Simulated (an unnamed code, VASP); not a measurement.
**Two plane-wave programs on H4CO**

```
CELL_PARAMETERS angstrom
8.05483 0.00000 0.00000
0.00000 8.05483 0.00000
0.00000 0.00000 8.05483
ATOMIC_POSITIONS crystal
C 0.74511 0.60435 0.20920
C 0.12730 0.82682 0.73868
C 0.35438 0.27536 0.47098
C 0.53836 0.16111 0.98032
C 0.62892 0.59202 0.70935
C 0.26573 0.83003 0.29605
O 0.61113 0.55152 0.31360
O 0.05715 0.71341 0.62244
O 0.31426 0.24805 0.29924
O 0.56642 0.06601 0.12577
O 0.76274 0.52433 0.61457
O 0.29127 0.66677 0.36130
H 0.73673 0.53935 0.09031
H 0.66256 0.52748 0.42100
H 0.73989 0.73826 0.18791
H 0.86388 0.57231 0.26635
H 0.02723 0.90189 0.79012
H 0.14411 0.67973 0.54543
H 0.18986 0.76215 0.84081
H 0.21656 0.91018 0.67900
H 0.29312 0.17802 0.54301
H 0.32264 0.35567 0.24719
H 0.48923 0.26963 0.48989
H 0.30788 0.39583 0.51308
H 0.63140 0.12502 0.88850
H 0.48535 0.10712 0.20533
H 0.41416 0.13835 0.92884
H 0.55091 0.29472 0.00445
H 0.52899 0.50081 0.70733
H 0.85845 0.59778 0.62390
H 0.66517 0.61324 0.83809
H 0.58296 0.70792 0.65529
H 0.13410 0.85886 0.30724
H 0.40857 0.63783 0.34569
H 0.33591 0.92226 0.36698
H 0.30287 0.83856 0.16575
```

Alike in both runs: functional r2SCAN; dispersion D3(BJ); k mesh 1 × 1 × 1; occupations fermi-dirac, width 0.02 eV; no spin polarisation.

The unnamed code relaxed the structure, and its values are those at the end. VASP's run is a single point on that final structure, the one shown.

|  | VASP | unnamed code |
| --- | --- | --- |
| version | VASP 6.6.1 | unnamed code |
| potentials or method | VASP PAW PBE potentials, release 64 (C_h, O_h, H_h) | scalar-relativistic, plane waves, PAW |
| plane-wave cutoff (eV) | 1100 | 500 |
| valence electrons in the cell | 84 | 84 |

The unnamed code gave:

```
rms of the force components (eV/Å) : 0.069
```

Task: Which values does VASP return?

Result: rms of the force components (eV/Å): 0.067.

VASP's potentials were made for PBE, not for r2SCAN. The unnamed code's warnings: dispersion damping borrowed.

Run times:

|  | unnamed code | VASP |
| --- | --- | --- |
| wall time | 198 s | not given |
| run on | 1 thread | 1 core |
| processor | Arm Neoverse V2 | Intel Xeon Platinum 8259CL (Skylake/Cascade Lake) |
| launch command | `dft run input.yaml --threads 1 --pin off --max-ram 3072MiB --backend cpu --events-out ev --progress --plain --runs-dir out` | `mpirun -np 1 vasp_gam > vasp.out` |

Each run was timed once on a host shared with other jobs, which can slow it. The unnamed code's time covers its whole relaxation, of 10 steps. The unnamed code was a development build.
